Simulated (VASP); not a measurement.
**LiNbO3: single point with LDA**

Crystal: LiNbO3.

```xyz
10
Lattice="2.5728 1.4854 4.6198 -2.5728 1.4854 4.6198 0.0000 -2.9709 4.6198" Properties=species:S:1:pos:R:3 pbc="T T T"
Li    0.0000    0.0000    4.9438
Li    0.0000    0.0000    8.9155
Nb    0.0000    0.0000    1.9974
Nb    0.0000    0.0000   11.8620
O    -1.0193    1.3992    8.0229
O    -0.8753   -1.6824    8.0229
O     1.8946    0.0832    8.0229
O     1.0193   -1.5992    5.8365
O     0.8753    1.6824    5.8365
O    -1.8946   -0.0832    5.8365
```

This cell differs from its parent crystal: atom 5 (O) moved -0.200 Å along Cartesian [0 1 0].

```json
{"Program": "VASP 6.6.1", "Task": "single point", "Functional": "LDA", "Potentials or basis": "VASP PAW LDA potentials, release 64 (Li_sv, Nb_sv, O)", "Cutoff": "520 eV", "k mesh": "6 × 6 × 6", "Occupations": "gaussian, width 0.05 eV", "Spin": "no spin polarisation", "Dipole correction": "no", "Further INCAR settings": "ALGO = Normal; EDIFF = 1e-06; NBANDS = 45"}
```

| Quantity | Value |
| --- | --- |
| Largest force | 2.721 eV/Å |
| Band gap on the k mesh | 3.56 eV (least direct gap 3.63 eV) |

Forces in eV/Å, atoms in the order of the input:
```
Li   0.074 -0.033 -0.023
Li  -0.014 -0.019 -0.012
Nb   0.480 -0.263  0.318
Nb  -0.687 -1.072  0.448
O    0.694  2.432 -1.004
O   -0.134 -0.052 -0.022
O   -0.184 -0.552 -0.068
O    0.089 -0.057  0.373
O   -0.184  0.062 -0.058
O   -0.133 -0.446  0.049
```

Levels at points of the mesh, in eV from the valence-band top:
| k point | band 30 | band 31 | band 32 | band 33 | band 34 | band 35 | band 36 | band 37 | band 38 | band 39 |
| --- | --- | --- | --- | --- | --- | --- | --- | --- | --- | --- |
| (0.00, 0.00, 0.00) | -0.64 | -0.61 | -0.35 | -0.28 | -0.12 | 4.04 | 4.37 | 4.53 | 4.62 | 4.93 |
| (0.50, 0.00, 0.00) | -0.83 | -0.49 | -0.37 | -0.25 | -0.06 | 3.60 | 3.78 | 4.46 | 4.74 | 5.17 |
| (0.00, 0.50, 0.00) | -0.69 | -0.50 | -0.36 | -0.22 | -0.07 | 3.59 | 3.82 | 4.35 | 4.80 | 5.20 |
| (0.00, 0.00, 0.50) | -0.65 | -0.51 | -0.42 | -0.17 | -0.08 | 3.63 | 3.80 | 4.53 | 4.67 | 5.12 |
| (0.50, 0.50, 0.00) | -0.91 | -0.50 | -0.38 | -0.33 | -0.06 | 3.65 | 4.11 | 4.58 | 4.62 | 5.16 |
| (0.50, 0.00, 0.50) | -0.97 | -0.57 | -0.45 | -0.28 | -0.12 | 3.74 | 4.10 | 4.33 | 4.81 | 5.12 |
| (0.00, 0.50, 0.50) | -0.88 | -0.50 | -0.37 | -0.22 | -0.14 | 3.63 | 4.28 | 4.42 | 4.69 | 5.08 |
| (0.50, 0.50, 0.50) | -0.63 | -0.55 | -0.50 | -0.30 | -0.23 | 4.02 | 4.45 | 4.63 | 4.88 | 4.94 |

It took 10 min on 1 thread of Intel(R) Xeon(R) Platinum 8488C (Sapphire Rapids), with other jobs on the host, peak memory 0.51 GiB.

Caveat: the cell differs from its parent crystal (atom 5 (O) moved -0.200 Å along Cartesian [0 1 0]); forces of over 1 eV/Å act on the atoms, so gaps and moduli don't describe the material at rest. A k mesh can miss the band edges.
